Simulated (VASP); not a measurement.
# Si3N4 (P6_3/m) in VASP: settings compared

Aim: see how the results for Si3N4 move with the level of theory and the settings. Levels: PBE, PBE0. Tasks: single point.

Everything below comes from runs of VASP 6.6.1. Logs are shortened: lines on timing, memory, paths and dates and some standing lists are left out, and cuts for length are marked.

### Step 1. The cell of the first run

Symmetry: P6_3/m, No. 176, hexagonal system. Conventional cell: a = 7.663 Å, b = 7.663 Å, c = 2.926 Å, α = 90.00°, β = 90.00°, γ = 120.00°. Si (site symmetry m) has 4 N at 1.74 to 1.75 Å within 2.3 Å. N (site symmetry -6) has 3 Si at 1.74 Å within 2.3 Å. N (site symmetry m) has 3 Si at 1.75 Å within 2.3 Å.

### Step 2. Single point, PBE

Contents of INCAR:

```
ALGO = Normal ; EDIFF = 1E-6
ENCUT = 600 ; GGA = PE
GGA_COMPAT = False ; ISIF = 2
ISMEAR = 0 ; ISYM = 0
LASPH = True ; LCHARG = False
LREAL = False ; LWAVE = False
NBANDS = 45 ; NELM = 120
PREC = Accurate ; SIGMA = 0.01
```

Contents of KPOINTS:

```
Automatic mesh
0
Gamma
  1 1 2
  0.25 0.25 0.25
```

Contents of POSCAR:

```
Si3N4
1.0
    7.6633883341      0.0000000029      0.0000000000
   -3.8316941696      6.6366889750      0.0000000000
    0.0000000000      0.0000000000      2.9261390000
Si N
6 8
Direct
    0.2310993367      0.8249884733      0.7500000000
    0.4061108633      0.2310993367      0.2500000000
    0.8249884733      0.5938891367      0.2500000000
    0.1750115267      0.4061108633      0.7500000000
    0.5938891367      0.7689006633      0.7500000000
    0.7689006633      0.1750115267      0.2500000000
    0.3333333333      0.6666666667      0.7500000000
    0.6666666667      0.3333333333      0.2500000000
    0.9691753800      0.6699950300      0.7500000000
    0.2991803500      0.9691753800      0.2500000000
    0.6699950300      0.7008196500      0.2500000000
    0.3300049700      0.2991803500      0.7500000000
    0.0308246200      0.3300049700      0.2500000000
    0.7008196500      0.0308246200      0.7500000000
```

Potentials or basis: VASP PAW PBE potentials, release 64 (Si, N).

Started as:

```bash
$ cat potpaw_PBE.64/Si/POTCAR potpaw_PBE.64/N/POTCAR > POTCAR
$ mpirun -np 1 vasp_std > vasp.out
```

OUTCAR:

```text
EDIFF = 1E-6
   ENCUT = 600
   GGA = PE
   ISIF = 2
   ISMEAR = 0
   ISYM = 0
   LASPH = True
   LREAL = False
   NELM = 120
   PREC = Accurate

 ion  position               nearest neighbor table
   1  0.231  0.825  0.750-   7 1.74   9 1.75  10 1.75  10 1.75   5 3.02   4 3.02   3 3.07   3 3.07
                             2 3.07   2 3.07
   2  0.406  0.231  0.250-   8 1.74  10 1.75  12 1.75  12 1.75   6 3.02   3 3.02   4 3.07   4 3.07
                             1 3.07   1 3.07
   3  0.825  0.594  0.250-   8 1.74  11 1.75   9 1.75   9 1.75   2 3.02   6 3.02   5 3.07   5 3.07
                             1 3.07   1 3.07
   4  0.175  0.406  0.750-   7 1.74  12 1.75  13 1.75  13 1.75   5 3.02   1 3.02   2 3.07   2 3.07
                             6 3.07   6 3.07
   5  0.594  0.769  0.750-   7 1.74  14 1.75  11 1.75  11 1.75   1 3.02   4 3.02   3 3.07   3 3.07
                             6 3.07   6 3.07
   6  0.769  0.175  0.250-   8 1.74  13 1.75  14 1.75  14 1.75   2 3.02   3 3.02   4 3.07   4 3.07
                             5 3.07   5 3.07
   7  0.333  0.667  0.750-   1 1.74   4 1.74   5 1.74
   8  0.667  0.333  0.250-   6 1.74   3 1.74   2 1.74
   9  0.969  0.670  0.750-   1 1.75   3 1.75   3 1.75
  10  0.299  0.969  0.250-   2 1.75   1 1.75   1 1.75
  11  0.670  0.701  0.250-   3 1.75   5 1.75   5 1.75
  12  0.330  0.299  0.750-   4 1.75   2 1.75   2 1.75
  13  0.031  0.330  0.250-   6 1.75   4 1.75   4 1.75
  14  0.701  0.031  0.750-   5 1.75   6 1.75   6 1.75

IMPORTANT INFORMATION: All symmetrisations will be switched off!
NOSYMM: (Re-)initialisation of all symmetry stuff for point group C_1.

----------------------------------------------------------------------------------------

                                     Primitive cell

  volume of cell :     148.8220

  direct lattice vectors                    reciprocal lattice vectors
     7.663388334  0.000000003  0.000000000     0.130490581  0.075338772  0.000000000
    -3.831694170  6.636688975  0.000000000    -0.000000000  0.150677545  0.000000000
     0.000000000  0.000000000  2.926139000     0.000000000  0.000000000  0.341747265

  length of vectors
     7.663388334  7.663388334  2.926139000     0.150677545  0.150677545  0.341747265

  position of ions in fractional coordinates (direct lattice)
     0.231099337  0.824988473  0.750000000
     0.406110863  0.231099337  0.250000000
     0.824988473  0.593889137  0.250000000
     0.175011527  0.406110863  0.750000000
     0.593889137  0.768900663  0.750000000
     0.768900663  0.175011527  0.250000000
     0.333333333  0.666666667  0.750000000
     0.666666667  0.333333333  0.250000000
     0.969175380  0.669995030  0.750000000
     0.299180350  0.969175380  0.250000000
     0.669995030  0.700819650  0.250000000
     0.330004970  0.299180350  0.750000000
     0.030824620  0.330004970  0.250000000
     0.700819650  0.030824620  0.750000000

  ion indices of the primitive-cell ions
   primitive index   ion index
                 1           1
                 2           2
                 3           3
                 4           4
                 5           5
                 6           6
                 7           7
                 8           8
                 9           9
                10          10
                11          11
                12          12
                13          13
                14          14

----------------------------------------------------------------------------------------

 KPOINTS: Automatic mesh

Automatic generation of k-mesh.
 Grid dimensions read from file:
 generate k-points for:    1    1    2

 Generating k-lattice:

  Cartesian coordinates                     Fractional coordinates (reciprocal lattice)
     0.130490581  0.075338772  0.000000000     1.000000000  0.000000000  0.000000000
    -0.000000000  0.150677545  0.000000000     0.000000000  1.000000000  0.000000000
     0.000000000  0.000000000  0.170873632     0.000000000  0.000000000  0.500000000

  Length of vectors
     0.150677545  0.150677545  0.170873632

  Shift w.r.t. Gamma in fractional coordinates (k-lattice)
     0.250000000  0.250000000  0.250000000

 Subroutine IBZKPT returns following result:
 ===========================================

 Found     12 irreducible k-points:

 Following reciprocal coordinates:
            Coordinates               Weight
  0.250000  0.250000  0.125000      2.000000
 -0.250000  0.500000  0.125000      2.000000
  0.500000  0.250000  0.125000      2.000000
 -0.250000 -0.250000  0.125000      2.000000
  0.250000  0.500000  0.125000      2.000000
  0.500000 -0.250000  0.125000      2.000000
  0.250000  0.250000 -0.375000      2.000000
 -0.250000  0.500000 -0.375000      2.000000
  0.500000  0.250000 -0.375000      2.000000
 -0.250000 -0.250000 -0.375000      2.000000
  0.250000  0.500000 -0.375000      2.000000
  0.500000 -0.250000 -0.375000      2.000000
   k-points           NKPTS =     12   k-points in BZ     NKDIM =     12   number of bands    NBANDS=     45
   number of dos      NEDOS =    301   number of ions     NIONS =     14
   total plane-waves  NPLWV =  98304
   dimension x,y,z NGX =    64 NGY =   64 NGZ =   24
   dimension x,y,z NGXF=   128 NGYF=  128 NGZF=   48
   ions per type =               6   8
   NGX,Y,Z   is equivalent  to a cutoff of  13.88, 13.88, 13.64 a.u.
   NGXF,Y,Z  is equivalent  to a cutoff of  27.77, 27.77, 27.27 a.u.
 SYSTEM =  unknown system
   PREC   = accura    normal or accurate (medium, high low for compatibility)
   ISTART =      0    job   : 0-new  1-cont  2-samecut
   ICHARG =      2    charge: 1-file 2-atom 10-const
   ISPIN  =      1    spin polarized calculation?
   LNONCOLLINEAR =      F non collinear calculations
   LSORBIT =      F    spin-orbit coupling
   LASPH  =      T    aspherical Exc in radial PAW
   ENCUT  =  600.0 eV  44.10 Ry    6.64 a.u.  15.31 15.31  5.84*2*pi/ulx,y,z
   NELM   =    120;   NELMIN=  2; NELMDL= -5     # of ELM steps
   EDIFF  = 0.1E-05   stopping-criterion for ELM
   LREAL  =      F    real-space projection
   EDIFFG = 0.1E-04   stopping-criterion for IOM
   NSW    =      0    number of steps for IOM
   IBRION =     -1    ionic relax: 0-MD 1-quasi-New 2-CG
   NFREE  =      0    steps in history (QN), initial steepest desc. (CG)
   ISIF   =      2    stress and relaxation
   ISYM   =      0    0-nonsym 1-usesym 2-fastsym
   POTIM  = 0.5000    time-step for ionic-motion
   TEBEG  =    0.0;   TEEND  =   0.0 temperature during run
   PSTRESS=    0.0 pullay stress
   NELECT =      64.0000    total number of electrons
   NUPDOWN=      -1.0000    fix difference up-down
   EMIN   =  10.00;   EMAX   =-10.00  energy-range for DOS
   EFERMI =   0.00;   METHOD = LEGACY
   ISMEAR =     0;   SIGMA  =   0.01  broadening in eV -4-tet -1-fermi 0-gaus
   EFERMI_NEDOS =   21; number of points for ismear=-14 and -15
   IALGO  =     38    algorithm
   IMIX   =      4    mixing-type and parameters
     AMIX     =   0.40;   BMIX     =  1.00
     AMIX_MAG =   1.60;   BMIX_MAG =  1.00
  volume/ion in A,a.u.               =      10.63        71.74
  Fermi-wavevector in a.u.,A,eV,Ry     =   1.235698  2.335131 20.775416  1.526950
  Thomas-Fermi vector in A             =   2.370337
   LORBIT       =      0    0 simple, 1 ext, 2 COOP (PROOUT), +10 PAW based schemes
   GGA     = PE    functional components
   LHFCALC =     F    Hartree Fock is set to
   AEXX    =    0.0000 exact exchange contribution
   IVDW    =     0    specifies the selected vdW correction
   LEPSILON=     F    determine dielectric tensor
   LRPA    =     F    only Hartree local field effects (RPA)
 non-spin polarized calculation
 Gauss-broadening in eV      SIGMA  =   0.01
  energy-cutoff  :      600.00
  volume of cell :      148.82
 maximum number of plane-waves:      4977
 NGX is ok and might be reduce to    64

 number of electron      63.9999994 magnetization

 Free energy of the ion-electron system (eV)
  ---------------------------------------------------
  ext. energy  EPLUGINS =         0.00000000
  ---------------------------------------------------
  free energy    TOTEN  =      -114.67458023 eV

  energy without entropy =     -114.67458023  energy(sigma->0) =     -114.67458023

 E-fermi :   6.0990     XC(G=0): -10.7121

 val. band max:        6.0497355553   @ k =   0.2500   0.5000   0.1250
 cond. band min:      11.3772222693   @ k =   0.2500   0.5000  -0.3750
 fundamental gap:      5.3274867140
 Fermi energy:         6.0989990400

 k-point     1 :       0.2500    0.2500    0.1250
  band No.  band energies     occupation
      1     -10.9728      2.00000
      2     -10.5202      2.00000
      3     -10.4306      2.00000
      4      -9.4137      2.00000
      5      -9.0221      2.00000
      6      -8.3247      2.00000
[... 36 lines left out ...]
     43      14.5484      0.00000
     44      14.9283      0.00000

 k-point     2 :      -0.2500    0.5000    0.1250
  band No.  band energies     occupation
      1     -10.9728      2.00000
      2     -10.5202      2.00000
      3     -10.4306      2.00000
      4      -9.4137      2.00000
      5      -9.0221      2.00000
      6      -8.3247      2.00000
[... 36 lines left out ...]
     43      14.5484      0.00000
     44      14.9283      0.00000

 k-point     3 :       0.5000    0.2500    0.1250
  band No.  band energies     occupation
      1     -10.9728      2.00000
      2     -10.5202      2.00000
      3     -10.4306      2.00000
      4      -9.4137      2.00000
      5      -9.0221      2.00000
      6      -8.3247      2.00000
[... 412 lines left out ...]
     43      14.2756      0.00000
     44      14.5495      0.00000

 k-point    12 :       0.5000   -0.2500   -0.3750
  band No.  band energies     occupation
      1      -9.7286      2.00000
      2      -9.3867      2.00000
      3      -9.2010      2.00000
      4      -8.6040      2.00000
      5      -8.3675      2.00000
      6      -8.0621      2.00000
[... 36 lines left out ...]
     43      14.2756      0.00000
     44      14.5495      0.00000
 [bands above 44 left out]

------------------------ aborting loop because EDIFF is reached ----------------------------------------

  FORCE on cell =-STRESS in cart. coord.  units (eV):
  Direction    XX          YY          ZZ          XY          YZ          ZX
  --------------------------------------------------------------------------------------
  -------------------------------------------------------------------------------------
  Total        0.1540072      0.1539837     -0.9882631      0.0000986      0.0000044     -0.0000018
  in kB        1.6579994      1.6577460    -10.6393698      0.0010610      0.0000479     -0.0000197
  external PRESSURE =      -2.4412081 kB  Pullay stress =       0.0000000 kB

 VOLUME and BASIS-vectors are now :
 -----------------------------------------------------------------------------
  energy-cutoff  :      600.00
  volume of cell :      148.82
      direct lattice vectors                 reciprocal lattice vectors
     7.663388334  0.000000003  0.000000000     0.130490581  0.075338772  0.000000000
    -3.831694170  6.636688975  0.000000000    -0.000000000  0.150677545  0.000000000
     0.000000000  0.000000000  2.926139000     0.000000000  0.000000000  0.341747265

 POSITION                                       TOTAL-FORCE (eV/Angst)
 -----------------------------------------------------------------------------------
     -1.39010      5.47519      2.19460         0.028601     -0.010076     -0.000000
      2.22668      1.53373      0.73153         0.023029      0.019733     -0.000000
      4.04661      3.94146      0.73153         0.005579     -0.029809     -0.000000
     -0.21491      2.69523      2.19460        -0.005578      0.029810     -0.000000
      1.60501      5.10295      2.19460        -0.023029     -0.019733      0.000000
      5.22179      1.16150      0.73153        -0.028602      0.010079      0.000001
     -0.00000      4.42446      2.19460         0.000004      0.000000     -0.000000
      3.83169      2.21223      0.73153        -0.000003     -0.000001      0.000001
      4.85995      4.44655      2.19460         0.030627      0.008754      0.000000
     -1.42085      6.43212      0.73153         0.007733      0.030903      0.000000
      2.44911      4.65112      0.73153         0.022892     -0.022159     -0.000001
      1.38259      1.98557      2.19460        -0.022892      0.022163      0.000000
     -1.02826      2.19014      0.73153        -0.030617     -0.008761     -0.000000
      5.25254      0.20457      2.19460        -0.007744     -0.030903     -0.000001
 -----------------------------------------------------------------------------------
    total drift:                               -0.000005     -0.000010     -0.000000

  FREE ENERGIE OF THE ION-ELECTRON SYSTEM (eV)
  ---------------------------------------------------
  free  energy   TOTEN  =      -114.6745802292 eV

  energy  without entropy=     -114.6745802292  energy(sigma->0) =     -114.67458023
```

Wall time 3.3 min (1 thread of Intel Xeon 8481C, shared host); peak memory 0.31 GiB.

Results:

| Property | Result |
| --- | --- |
| Free energy | -114.6746 eV |
| Pressure | -0.2 GPa |
| Largest force | 0.032 eV/Å |
| Band gap on the k mesh | 5.33 eV (least direct gap 5.61 eV) |

Forces on the atoms (eV/Å):
```
Si   0.029 -0.010  0.000
Si   0.023  0.020  0.000
Si   0.006 -0.030  0.000
Si  -0.006  0.030  0.000
Si  -0.023 -0.020  0.000
Si  -0.029  0.010  0.000
N    0.000  0.000  0.000
N    0.000  0.000  0.000
N    0.031  0.009  0.000
N    0.008  0.031  0.000
N    0.023 -0.022  0.000
N   -0.023  0.022  0.000
N   -0.031 -0.009  0.000
N   -0.008 -0.031  0.000
```

Stress tensor (GPa, compression positive):
```
 0.17  0.00  0.00
 0.00  0.17  0.00
 0.00  0.00 -1.06
```

Caveat: a shifted mesh leaves out Γ, where band edges can lie. A k mesh can miss the band edges.

### Step 3. Single point, PBE0

POSCAR is that of step 2.

Contents of INCAR.step1:

```
PREC = Accurate
ENCUT = 520
EDIFF = 1E-5
ISMEAR = -1
SIGMA = 0.01
LREAL = False
LASPH = True
NELM = 120
ALGO = Normal
ISIF = 2
LWAVE = True
LCHARG = False
NBANDS = 45
GGA = PE
GGA_COMPAT = False
```

Contents of INCAR.step2:

```
PREC = Accurate
ENCUT = 520
EDIFF = 1E-6
ISMEAR = -1
SIGMA = 0.01
LREAL = False
LASPH = True
NELM = 120
ALGO = Normal
ISIF = 2
LWAVE = False
LCHARG = False
GGA = PE
LHFCALC = True
AEXX = 0.25
PRECFOCK = Fast
NBANDS = 45
ISTART = 1
GGA_COMPAT = False
```

KPOINTS is that of step 2.

Potentials or basis: VASP PAW PBE potentials, release 64 (Si, N).

Started as:

```bash
$ cat potpaw_PBE.64/Si/POTCAR potpaw_PBE.64/N/POTCAR > POTCAR
$ cp INCAR.step1 INCAR
$ mpirun -np 1 vasp_std > vasp.out
$ cp INCAR.step2 INCAR
$ mpirun -np 1 vasp_std > vasp.out
```

OUTCAR:

```text
PREC = Accurate
   ENCUT = 520
   EDIFF = 1E-6
   ISMEAR = -1
   LREAL = False
   LASPH = True
   NELM = 120
   ISIF = 2
   GGA = PE
   LHFCALC = True
   AEXX = 0.25
   PRECFOCK = Fast
   ISTART = 1

 ion  position               nearest neighbor table
   1  0.231  0.825  0.750-   7 1.74   9 1.75  10 1.75  10 1.75   5 3.02   4 3.02   3 3.07   3 3.07
                             2 3.07   2 3.07
   2  0.406  0.231  0.250-   8 1.74  10 1.75  12 1.75  12 1.75   6 3.02   3 3.02   4 3.07   4 3.07
                             1 3.07   1 3.07
   3  0.825  0.594  0.250-   8 1.74  11 1.75   9 1.75   9 1.75   2 3.02   6 3.02   5 3.07   5 3.07
[... 325 lines left out ...]
  energy-cutoff  :      520.00
  volume of cell :      148.82
      direct lattice vectors                 reciprocal lattice vectors
     7.663388334  0.000000003  0.000000000     0.130490581  0.075338772  0.000000000
    -3.831694170  6.636688975  0.000000000    -0.000000000  0.150677545  0.000000000
     0.000000000  0.000000000  2.926139000     0.000000000  0.000000000  0.341747265

 POSITION                                       TOTAL-FORCE (eV/Angst)
 -----------------------------------------------------------------------------------
     -1.39010      5.47519      2.19460         0.023500     -0.044405      0.000000
      2.22668      1.53373      0.73153         0.050206     -0.001851      0.000000
      4.04661      3.94146      0.73153        -0.026706     -0.042554     -0.000000
     -0.21491      2.69523      2.19460         0.026706      0.042554      0.000000
      1.60501      5.10295      2.19460        -0.050206      0.001851     -0.000000
      5.22179      1.16150      0.73153        -0.023500      0.044405      0.000000
     -0.00000      4.42446      2.19460        -0.000000      0.000000      0.000000
      3.83169      2.21223      0.73153        -0.000000      0.000000     -0.000000
      4.85995      4.44655      2.19460        -0.011043     -0.018053     -0.000000
     -1.42085      6.43212      0.73153         0.010113     -0.018590      0.000000
      2.44911      4.65112      0.73153        -0.021156      0.000537     -0.000000
      1.38259      1.98557      2.19460         0.021156     -0.000537      0.000000
     -1.02826      2.19014      0.73153         0.011043      0.018053      0.000000
      5.25254      0.20457      2.19460        -0.010113      0.018590     -0.000000
 -----------------------------------------------------------------------------------
    total drift:                               -0.000000      0.000001     -0.000000

  FREE ENERGIE OF THE ION-ELECTRON SYSTEM (eV)
  ---------------------------------------------------
  free  energy   TOTEN  =      -144.9917789579 eV

  energy  without entropy=     -144.9917789579  energy(sigma->0) =     -144.99177896
```

OUTCAR.step1:

```text
PREC = Accurate
   ENCUT = 520
   EDIFF = 1E-5
   ISMEAR = -1
   LREAL = False
   LASPH = True
[... 347 lines left out ...]
      1.38259      1.98557      2.19460        -0.022866      0.021992     -0.000000
     -1.02826      2.19014      0.73153        -0.030479     -0.008806      0.000000
      5.25254      0.20457      2.19460        -0.007613     -0.030798      0.000000
 -----------------------------------------------------------------------------------
    total drift:                               -0.000001      0.000000     -0.000000

  FREE ENERGIE OF THE ION-ELECTRON SYSTEM (eV)
  ---------------------------------------------------
  free  energy   TOTEN  =      -114.6634255121 eV

  energy  without entropy=     -114.6634255121  energy(sigma->0) =     -114.66342551
```

Run time: 7.7 min. Hardware: 1 thread of Intel Xeon (Emerald Rapids), shared host; peak memory 0.28 GiB.

Results:

```
Free energy            : -144.9918 eV
Pressure               : -6.9 GPa
Largest force          : 0.050 eV/Å
Band gap on the k mesh : 7.59 eV (least direct gap 7.90 eV)
```

Forces on the atoms (eV/Å):
```
Si   0.024 -0.044  0.000
Si   0.050 -0.002  0.000
Si  -0.027 -0.043  0.000
Si   0.027  0.043  0.000
Si  -0.050  0.002  0.000
Si  -0.024  0.044  0.000
N    0.000  0.000  0.000
N    0.000  0.000  0.000
N   -0.011 -0.018  0.000
N    0.010 -0.019  0.000
N   -0.021  0.001  0.000
N    0.021 -0.001  0.000
N    0.011  0.018  0.000
N   -0.010  0.019  0.000
```

Caveat: the cell stands under tension; the PAW data sets were made with another functional, which shifts forces and pressure a little; a shifted mesh leaves out Γ, where band edges can lie.
